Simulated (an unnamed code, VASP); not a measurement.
# Ba3C in VASP and in the unnamed code

```
Ba C
1.0
     5.07226    0.00000    0.00000
     0.00000    5.07226    0.00000
     0.00000    0.00000    5.07226
Ba C
3 1
Direct
  0.00000 0.50000 0.50000
  0.50000 0.00000 0.50000
  0.50000 0.50000 0.00000
  0.00000 0.00000 0.00000
```

Alike in both runs: functional PBE; k mesh 10 × 10 × 10; occupations gaussian, width 0.1 eV; no spin polarisation.

The unnamed code relaxed the structure, and its values are those at the end. VASP's run is a single point on that final structure, the one shown.

|  | VASP | unnamed code |
| --- | --- | --- |
| version | VASP 6.6.1 | unnamed code |
| potentials or method | VASP PAW PBE potentials, release 64 (Ba_sv, C) | scalar-relativistic, plane waves, PAW |
| plane-wave cutoff (eV) | 520 | 420 |
| valence electrons in the cell | 34 | 34 |

The unnamed code gave:

| Property | Result |
| --- | --- |
| gap on the k mesh at the Fermi level (eV) | none |
| pressure (GPa) | 0.0 |

**Question.** Estimate VASP's values.

**Answer.** gap on the k mesh at the Fermi level (eV): none; pressure (GPa): 0.8.

A gap of «none» marks a metal or a gap that the smearing closes.

Neither program's run includes spin-orbit coupling.

Cost of the runs:

|  | VASP | unnamed code |
| --- | --- | --- |
| wall time | not given | 56 s |
| run on | 1 core | 1 thread |
| processor | virtual AMD Turin | Arm Neoverse V1 |
| launch command | `mpirun -np 1 vasp_std > vasp.out` | `dft run input.yaml --threads 1 --pin off --max-ram 2560MiB --backend cpu --events-out ev --progress --plain --runs-dir out` |

Each time is that of a single run on a shared host, so it is rough. The unnamed code's time covers its whole relaxation, of 5 steps. The unnamed code was a development build.
